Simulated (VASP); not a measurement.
# Pd (Fm-3m) in VASP: further runs

Runs on Pd. Level: r2SCAN. Tasks: single point.

Program: VASP 6.6.1. These are calculated values, not measurements. Logs are shortened: lines on timing, memory, paths and dates and some standing lists are left out, and cuts for length are marked.

## 1. The cell of the first run

The structure is cubic, space group Fm-3m (No. 225). Conventional cell: a = 3.630 Å, b = 3.630 Å, c = 3.630 Å, α = 90.00°, β = 90.00°, γ = 90.00°. Within 3.4 Å of Pd (site symmetry m-3m) lie 12 Pd at 2.57 Å.

## 2. Single point, r2SCAN (11.96 Å³/atom)

Contents of POSCAR:

```
Pd
1.0
    0.0000000000      1.8149534740      1.8149534740
    1.8149534740      0.0000000000      1.8149534740
    1.8149534740      1.8149534740      0.0000000000
Pd
1
Direct
    0.0000000000      0.0000000000      0.0000000000
```

Contents of INCAR.step1:

```
PREC = Accurate
ENCUT = 550
ISMEAR = -1
SIGMA = 0.08
LREAL = F
LASPH = T
NELM = 120
NBANDS = 11
GGA = PE
ALGO = Normal
EDIFF = 1E-5
LWAVE = T
LCHARG = F
GGA_COMPAT = F
```

Contents of INCAR.step2:

```
PREC = Accurate
ENCUT = 550
EDIFF = 1E-6
ISMEAR = -1
SIGMA = 0.08
LREAL = F
LASPH = T
NELM = 120
ALGO = Normal
ISIF = 2
LWAVE = F
LCHARG = F
METAGGA = R2SCAN
LMIXTAU = T
NBANDS = 11
ISTART = 1
GGA_COMPAT = F
```

Contents of KPOINTS:

```
regular mesh
0
Gamma
  19 19 19
```

Potentials or basis: VASP PAW PBE potentials, release 64 (Pd).

On the command line:

```sh
$ cat potpaw_PBE.64/Pd/POTCAR > POTCAR
$ cp INCAR.step1 INCAR
$ mpirun -np 1 vasp_std > vasp.out
$ cp INCAR.step2 INCAR
$ mpirun -np 1 vasp_std > vasp.out
```

OUTCAR:

```text
PREC = Accurate
   ENCUT = 550
   EDIFF = 1E-6
   ISMEAR = -1
   LREAL = F
   LASPH = T
   NELM = 120
   ISIF = 2
   METAGGA = R2SCAN
   ISTART = 1

 ion  position               nearest neighbor table
   1  0.000  0.000  0.000-

  LATTYP: Found a face centered cubic cell.
 ALAT       =     3.6299069480

  Lattice vectors:

 A1 = (   0.0000000000,   1.8149534740,   1.8149534740)
 A2 = (   1.8149534740,   0.0000000000,   1.8149534740)
 A3 = (   1.8149534740,   1.8149534740,   0.0000000000)

Analysis of symmetry for initial positions (statically):
=====================================================================
 Subroutine PRICEL returns:
 Original cell was already a primitive cell.

 Routine SETGRP: Setting up the symmetry group for a
 face centered cubic supercell.

 Subroutine GETGRP returns: Found 48 space group operations
 (whereof 48 operations were pure point group operations)
 out of a pool of 48 trial point group operations.

The static configuration has the point symmetry O_h .

Analysis of symmetry for dynamics (positions and initial velocities):
=====================================================================
 Subroutine PRICEL returns:
 Original cell was already a primitive cell.

 Routine SETGRP: Setting up the symmetry group for a
 face centered cubic supercell.

 Subroutine GETGRP returns: Found 48 space group operations
 (whereof 48 operations were pure point group operations)
 out of a pool of 48 trial point group operations.

The dynamic configuration has the point symmetry O_h .

 Subroutine INISYM returns: Found 48 space group operations
 (whereof 48 operations are pure point group operations),
 and found     1 'primitive' translations

----------------------------------------------------------------------------------------

                                     Primitive cell

  volume of cell :      11.9571

  direct lattice vectors                    reciprocal lattice vectors
     0.000000000  1.814953474  1.814953474    -0.275489156  0.275489156  0.275489156
     1.814953474  0.000000000  1.814953474     0.275489156 -0.275489156  0.275489156
     1.814953474  1.814953474  0.000000000     0.275489156  0.275489156 -0.275489156

  length of vectors
     2.566731818  2.566731818  2.566731818     0.477161214  0.477161214  0.477161214

  position of ions in fractional coordinates (direct lattice)
     0.000000000  0.000000000  0.000000000

  ion indices of the primitive-cell ions
   primitive index   ion index
                 1           1

----------------------------------------------------------------------------------------

 KPOINTS: regular mesh

Automatic generation of k-mesh.
 Grid dimensions read from file:
 generate k-points for:   19   19   19

 Generating k-lattice:

  Cartesian coordinates                     Fractional coordinates (reciprocal lattice)
    -0.014499429  0.014499429  0.014499429     0.052631579  0.000000000  0.000000000
     0.014499429 -0.014499429  0.014499429     0.000000000  0.052631579  0.000000000
     0.014499429  0.014499429 -0.014499429     0.000000000  0.000000000  0.052631579

  Length of vectors
     0.025113748  0.025113748  0.025113748

  Shift w.r.t. Gamma in fractional coordinates (k-lattice)
     0.000000000  0.000000000  0.000000000

 Subroutine IBZKPT returns following result:
 ===========================================

 Found    220 irreducible k-points:

 Following reciprocal coordinates:
            Coordinates               Weight
  0.000000  0.000000  0.000000      1.000000
  0.052632  0.000000  0.000000      8.000000
  0.105263  0.000000  0.000000      8.000000
  0.157895  0.000000  0.000000      8.000000
  0.210526  0.000000  0.000000      8.000000
  0.263158  0.000000  0.000000      8.000000
[... 16 lines left out ...]
 -0.315789  0.052632  0.000000     24.000000
 -0.263158  0.052632  0.000000     24.000000
 [... further k-points ...]
   k-points           NKPTS =    220   k-points in BZ     NKDIM =    220   number of bands    NBANDS=     11
   number of dos      NEDOS =    301   number of ions     NIONS =      1
   total plane-waves  NPLWV =   8000
   dimension x,y,z NGX =    20 NGY =   20 NGZ =   20
   dimension x,y,z NGXF=    40 NGYF=   40 NGZF=   40
   ions per type =               1
   NGX,Y,Z   is equivalent  to a cutoff of  12.95, 12.95, 12.95 a.u.
   NGXF,Y,Z  is equivalent  to a cutoff of  25.91, 25.91, 25.91 a.u.
 SYSTEM =  unknown system
   PREC   = accura    normal or accurate (medium, high low for compatibility)
   ISTART =      1    job   : 0-new  1-cont  2-samecut
   ICHARG =      0    charge: 1-file 2-atom 10-const
   ISPIN  =      1    spin polarized calculation?
   LNONCOLLINEAR =      F non collinear calculations
   LSORBIT =      F    spin-orbit coupling
   LASPH  =      T    aspherical Exc in radial PAW
   ENCUT  =  550.0 eV  40.42 Ry    6.36 a.u.   4.91  4.91  4.91*2*pi/ulx,y,z
   NELM   =    120;   NELMIN=  2; NELMDL=  0     # of ELM steps
   EDIFF  = 0.1E-05   stopping-criterion for ELM
   LREAL  =      F    real-space projection
   EDIFFG = 0.1E-04   stopping-criterion for IOM
   NSW    =      0    number of steps for IOM
   IBRION =     -1    ionic relax: 0-MD 1-quasi-New 2-CG
   NFREE  =      0    steps in history (QN), initial steepest desc. (CG)
   ISIF   =      2    stress and relaxation
   ISYM   =      2    0-nonsym 1-usesym 2-fastsym
   POTIM  = 0.5000    time-step for ionic-motion
   TEBEG  =    0.0;   TEEND  =   0.0 temperature during run
   PSTRESS=    0.0 pullay stress
   NELECT =      10.0000    total number of electrons
   NUPDOWN=      -1.0000    fix difference up-down
   EMIN   =  10.00;   EMAX   =-10.00  energy-range for DOS
   EFERMI =   0.00;   METHOD = LEGACY
   ISMEAR =    -1;   SIGMA  =   0.08  broadening in eV -4-tet -1-fermi 0-gaus
   EFERMI_NEDOS =   21; number of points for ismear=-14 and -15
   IALGO  =     38    algorithm
   IMIX   =      4    mixing-type and parameters
     AMIX     =   0.40;   BMIX     =  1.00
     AMIX_MAG =   1.60;   BMIX_MAG =  1.00
  volume/ion in A,a.u.               =      11.96        80.69
  Fermi-wavevector in a.u.,A,eV,Ry     =   1.542408  2.914729 32.368575  2.379023
  Thomas-Fermi vector in A             =   2.648217
   LORBIT       =      0    0 simple, 1 ext, 2 COOP (PROOUT), +10 PAW based schemes
   METAGGA = R2SCAN    functional components
   LHFCALC =     F    Hartree Fock is set to
   AEXX    =    0.0000 exact exchange contribution
   IVDW    =     0    specifies the selected vdW correction
   LEPSILON=     F    determine dielectric tensor
   LRPA    =     F    only Hartree local field effects (RPA)
 non-spin polarized calculation
  energy-cutoff  :      550.00
  volume of cell :       11.96
 maximum number of plane-waves:       360
   NGX =  9   NGY =  9   NGZ =  9

 number of electron      10.0000001 magnetization

 Free energy of the ion-electron system (eV)
  ---------------------------------------------------
  ext. energy  EPLUGINS =         0.00000000
  ---------------------------------------------------
  free energy    TOTEN  =       -22.38490926 eV

  energy without entropy =      -22.35152655  energy(sigma->0) =      -22.36821791

 E-fermi :  13.6608     XC(G=0): -15.7404

 val. band max:       13.6406166300   @ k =   0.4737   0.1053   0.0000
 cond. band min:      13.6609795001   @ k =  -0.2632   0.4211   0.1579
 fundamental gap:      0.0203628701
 Fermi energy:        13.6608022456

 k-point     1 :       0.0000    0.0000    0.0000
  band No.  band energies     occupation
      1       4.5969      2.00000
      2       9.5276      2.00000
      3       9.5276      2.00000
      4       9.5276      2.00000
      5      11.8205      2.00000
      6      11.8205      2.00000
      7      31.5082      0.00000
      8      35.4368      0.00000
      9      37.8109      0.00000
     10      37.8109      0.00000
     11      37.8109      0.00000

 k-point     2 :       0.0526    0.0000    0.0000
  band No.  band energies     occupation
      1       4.7242      2.00000
      2       9.4725      2.00000
      3       9.5776      2.00000
      4       9.5776      2.00000
      5      11.7928      2.00000
      6      11.7928      2.00000
      7      31.6911      0.00000
      8      35.4303      0.00000
      9      37.0919      0.00000
     10      37.9946      0.00000
     11      37.9946      0.00000

 k-point     3 :       0.1053    0.0000    0.0000
  band No.  band energies     occupation
      1       5.0894      2.00000
      2       9.3346      2.00000
      3       9.7101      2.00000
      4       9.7101      2.00000
      5      11.7311      2.00000
      6      11.7311      2.00000
      7      32.1855      0.00000
      8      35.2958      0.00000
      9      35.6875      0.00000
     10      38.5292      0.00000
     11      38.5292      0.00000

 k-point     4 :       0.1579    0.0000    0.0000
  band No.  band energies     occupation
      1       5.6282      2.00000
      2       9.2038      2.00000
      3       9.8655      2.00000
      4       9.8655      2.00000
      5      11.7037      2.00000
      6      11.7037      2.00000
      7      32.7911      0.00000
      8      33.7997      0.00000
      9      35.4737      0.00000
     10      39.3641      0.00000
     11      39.3641      0.00000
[... 239 lines left out ...]
 k-point    22 :      -0.3684    0.0526    0.0000
  band No.  band energies     occupation
      1       6.4839      2.00000
      2       9.5111      2.00000
      3       9.6201      2.00000
      4      11.8952      2.00000
      5      12.9175      1.99982
      6      14.0451      0.01626
      7      25.7606      0.00000
      8      31.7635      0.00000
      9      35.4584      0.00000
     10      37.9440      0.00000
     11      39.5714      0.00000

 k-point    23 :      -0.3158    0.0526    0.0000
  band No.  band energies     occupation
      1       6.6123      2.00000
      2       9.6664      2.00000
      3       9.7659      2.00000
      4      10.8677      2.00000
      5      12.4223      2.00000
      6      13.3407      1.96407
      7      27.6692      0.00000
      8      32.4298      0.00000
      9      35.4583      0.00000
     10      38.7739      0.00000
     11      41.1351      0.00000

 k-point    24 :      -0.2632    0.0526    0.0000
  band No.  band energies     occupation
      1       6.6559      2.00000
      2       9.7083      2.00000
      3       9.9228      2.00000
      4       9.9900      2.00000
      5      11.9364      2.00000
      6      12.7510      1.99998
      7      29.5978      0.00000
      8      33.1167      0.00000
      9      35.4576      0.00000
     10      39.5644      0.00000
     11      41.7661      0.00000

 [... further k-points ...]

------------------------ aborting loop because EDIFF is reached ----------------------------------------

  FORCE on cell =-STRESS in cart. coord.  units (eV):
  Direction    XX          YY          ZZ          XY          YZ          ZX
  --------------------------------------------------------------------------------------
  -------------------------------------------------------------------------------------
  Total        5.8074915      5.8074915      5.8074915      0.0000000      0.0000000     -0.0000000
  in kB      778.1667685    778.1667685    778.1667685      0.0000000      0.0000000     -0.0000000
  external PRESSURE =     778.1667685 kB  Pullay stress =       0.0000000 kB

 VOLUME and BASIS-vectors are now :
 -----------------------------------------------------------------------------
  energy-cutoff  :      550.00
  volume of cell :       11.96
      direct lattice vectors                 reciprocal lattice vectors
     0.000000000  1.814953474  1.814953474    -0.275489156  0.275489156  0.275489156
     1.814953474  0.000000000  1.814953474     0.275489156 -0.275489156  0.275489156
     1.814953474  1.814953474  0.000000000     0.275489156  0.275489156 -0.275489156

 POSITION                                       TOTAL-FORCE (eV/Angst)
 -----------------------------------------------------------------------------------
      0.00000      0.00000      0.00000         0.000000      0.000000      0.000000
 -----------------------------------------------------------------------------------
    total drift:                                0.000000     -0.000000     -0.000000

  FREE ENERGIE OF THE ION-ELECTRON SYSTEM (eV)
  ---------------------------------------------------
  free  energy   TOTEN  =       -22.3849092614 eV

  energy  without entropy=      -22.3515265514  energy(sigma->0) =      -22.36821791
```

Wall time 64 s (1 thread of Intel Xeon 8481C, shared host); peak memory 0.16 GiB.

What came out:

* Free energy: -22.3849 eV
* Pressure: 77.8 GPa
* Band gap on the k mesh: zero (bands 5 and 6 overlap by 2.37 eV)

Levels at points of the mesh, in eV from the Fermi level:
| k point | band 3 | band 4 | band 5 | band 6 | band 7 | band 8 |
| --- | --- | --- | --- | --- | --- | --- |
| (0.00, 0.00, 0.00) | -4.13 | -4.13 | -1.84 | -1.84 | 17.85 | 21.78 |

Caveat: the cell stands under pressure; the PAW data sets were made with another functional, which shifts forces and pressure a little.

## 3. Single point, r2SCAN

This run uses another cell than the first one, of 14.95 Å³/atom.

Contents of POSCAR:

```
Pd
1.0
    0.0000000000      1.9550993626      1.9550993626
    1.9550993626      0.0000000000      1.9550993626
    1.9550993626      1.9550993626      0.0000000000
Pd
1
Direct
    0.0000000000      0.0000000000      0.0000000000
```

Contents of INCAR.step1:

```
PREC = Accurate ; ENCUT = 550
ISMEAR = -1 ; SIGMA = 0.08
LREAL = F ; LASPH = T
NELM = 120 ; NBANDS = 11
GGA = PE ; ALGO = Normal
EDIFF = 1E-5 ; LWAVE = T
LCHARG = F ; GGA_COMPAT = F
```

Contents of INCAR.step2:

```
PREC = Accurate ; ENCUT = 550
EDIFF = 1E-6 ; ISMEAR = -1
SIGMA = 0.08 ; LREAL = F
LASPH = T ; NELM = 120
ALGO = Normal ; ISIF = 2
LWAVE = F ; LCHARG = F
METAGGA = R2SCAN ; LMIXTAU = T
NBANDS = 11 ; ISTART = 1
GGA_COMPAT = F
```

KPOINTS is that of step 2.

Potentials or basis: VASP PAW PBE potentials, release 64 (Pd).

On the command line:

```sh
$ cat potpaw_PBE.64/Pd/POTCAR > POTCAR
$ cp INCAR.step1 INCAR
$ mpirun -np 1 vasp_std > vasp.out
$ cp INCAR.step2 INCAR
$ mpirun -np 1 vasp_std > vasp.out
```

Run time: 84 s. Hardware: 1 thread of Intel Xeon 8481C, shared host; peak memory 0.17 GiB.

Results (log left out):

| Quantity | Value |
| --- | --- |
| Free energy | -22.9677 eV |
| Pressure | 0.6 GPa |
| Band gap on the k mesh | zero (bands 5 and 6 overlap by 1.62 eV) |

Levels at points of the mesh, in eV from the Fermi level:
```csv
k point,band 2,band 3,band 4,band 5,band 6,band 7,band 8,band 9
"(0.00, 0.00, 0.00)",-2.88,-2.88,-2.88,-1.31,-1.31,17.98,22.49,22.89
```

Caveat: the PAW data sets were made with another functional, which shifts forces and pressure a little.

The gap in the log of VASP goes by the Fermi energy; the results here count the filled bands.